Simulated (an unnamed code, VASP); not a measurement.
# Two plane-wave programs on TaN

```
CELL_PARAMETERS angstrom
3.27014 0.00000 0.00000
-1.63507 2.42258 0.00000
0.00000 0.00000 6.56033
ATOMIC_POSITIONS crystal
Ta 0.33333 0.66667 0.03049
Ta 0.66667 0.33333 0.53049
N 0.33333 0.66667 0.35451
N 0.66667 0.33333 0.85451
```

Change from the starting cell: strain +e along x and -e along y +0.0750, strain +e along z and -e/2 along x and y +0.0750.

Alike in both runs: task single point; functional PBE; k mesh 15 × 15 × 8; occupations gaussian, width 0.15 eV; no spin polarisation.

|  | VASP | unnamed code |
| --- | --- | --- |
| version | VASP 6.6.1 | unnamed code |
| potentials or method | VASP PAW PBE potentials, release 64 (Ta_pv, N) | scalar-relativistic, plane waves, PAW |
| plane-wave cutoff (eV) | 520 | 520 |
| valence electrons in the cell | 32 | 36 |

|  | VASP | unnamed code | unnamed code less VASP |
| --- | --- | --- | --- |
| gap on the k mesh at the Fermi level (eV) | none | none | - |
| pressure (GPa) | 2.6 | 1.9 | -0.63 |
| traceless stress, the component that is largest in VASP (GPa) | 35.08 | 35.00 | -0.077 |
| rms of the force components (eV/Å) | 1.144 | 1.117 | -0.0272 |

Atom by atom the forces differ by 0.029 eV/Å (rms over components). A gap of «none» marks a metal or a gap that the smearing closes. VASP's potentials hold 32 valence electrons a cell and the unnamed code's 36, so a difference there can come from the potentials and not from the codes.

Neither program's run includes spin-orbit coupling.

How long it took:

|  | VASP | unnamed code |
| --- | --- | --- |
| wall time | not given | 42 s |
| run on | 1 core | 2 threads |
| processor | virtual AMD Turin | Arm Neoverse N1 |
| launch command | `mpirun -np 1 vasp_std > vasp.out` | `dft run input.yaml --threads 2 --pin off --max-ram 4096MiB --backend cpu --events-out ev --progress --plain --runs-dir out` |

Each run was timed once on a shared host, so it is rough. A time includes anything else that the run computed. The unnamed code was a development build.
